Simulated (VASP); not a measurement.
**Ti: relaxation of cell and atoms with LDA**

Crystal: Ti.

```xyz
1
Lattice="2.8423 0.0000 0.0000 -0.9474 2.6797 0.0000 -0.9474 -1.3399 2.3207" Properties=species:S:1:pos:R:3 pbc="T T T"
Ti    0.0000    0.0000    0.0000
```

This isn't the form of Ti at room conditions, which is hcp.

```
Program                : VASP 6.6.1
Task                   : relaxation of cell and atoms
Functional             : LDA
Potentials or basis    : VASP PAW LDA potentials, release 64 (Ti_sv)
Cutoff                 : 500 eV
k mesh                 : 10 × 10 × 10
Occupations            : fermi-dirac, width 0.1 eV
Spin                   : no spin polarisation
Target pressure        : 20 GPa
Dipole correction      : no
Further INCAR settings : ALGO = Normal; EDIFF = 1e-07; IBRION = 2; EDIFFG = -0.01; NSW = 80; ISIF = 3
```

```
Relaxed volume                                             : 13.81 Å³/atom
Relaxed cell                                               : a = 2.618 Å, b = 2.618 Å, c = 2.618 Å, α = 109.47°, β = 109.47°, γ = 109.47°
Space group after relaxing (to 0.1 Å)                      : Im-3m (No. 229)
Energy change on relaxing (the run minimises the enthalpy) : +54.4 meV/atom
Ionic steps                                                : 7
Pressure after relaxing                                    : 20.0 GPa
Band gap on the k mesh                                     : zero (bands 6 and 7 overlap by 1.76 eV)
```

Step by step:
```
step  energy change (eV)  largest force (eV/Å)  pressure (GPa)  volume (Å³)
   1              0.0000                0.0000          -10.49        17.68
   2              1.1406                0.0000           94.12        10.39
   3              0.0285                0.0000           17.28        14.03
   4              0.0501                0.0000           19.56        13.84
   5              0.0589                0.0000           20.44        13.77
   6              0.0504                0.0000           19.60        13.84
   7              0.0544                0.0000           20.00        13.81
```

Final structure:
```
Ti
1.0
     2.61761    0.00000    0.00000
    -0.87254    2.46791    0.00000
    -0.87254   -1.23395    2.13727
Ti
1
Cartesian
  0.0000 0.0000 0.0000
```

Levels at points of the mesh, in eV from the Fermi level:
| k point | band 3 | band 4 | band 5 | band 6 | band 7 | band 8 | band 9 | band 10 |
| --- | --- | --- | --- | --- | --- | --- | --- | --- |
| (0.00, 0.00, 0.00) | -31.30 | -31.30 | -6.26 | 1.11 | 1.11 | 1.11 | 3.45 | 3.45 |
| (0.50, 0.00, 0.00) | -31.73 | -31.32 | -3.10 | -0.76 | 2.18 | 3.50 | 3.96 | 5.63 |
| (0.50, 0.50, 0.50) | -32.24 | -32.24 | -3.04 | -3.04 | 5.13 | 5.13 | 5.13 | 10.52 |

Wall time 67 s on 1 thread of AMD EPYC 7R43 64-Core Processor (Zen 3), with other jobs on the host, peak memory 0.11 GiB.

Caveat: the cell is relaxed towards a set pressure, so the run minimises the enthalpy, not the energy; the volume moved by over 15 % at a fixed basis, so the end points are rough. Zero-point motion and thermal expansion aren't in these numbers.
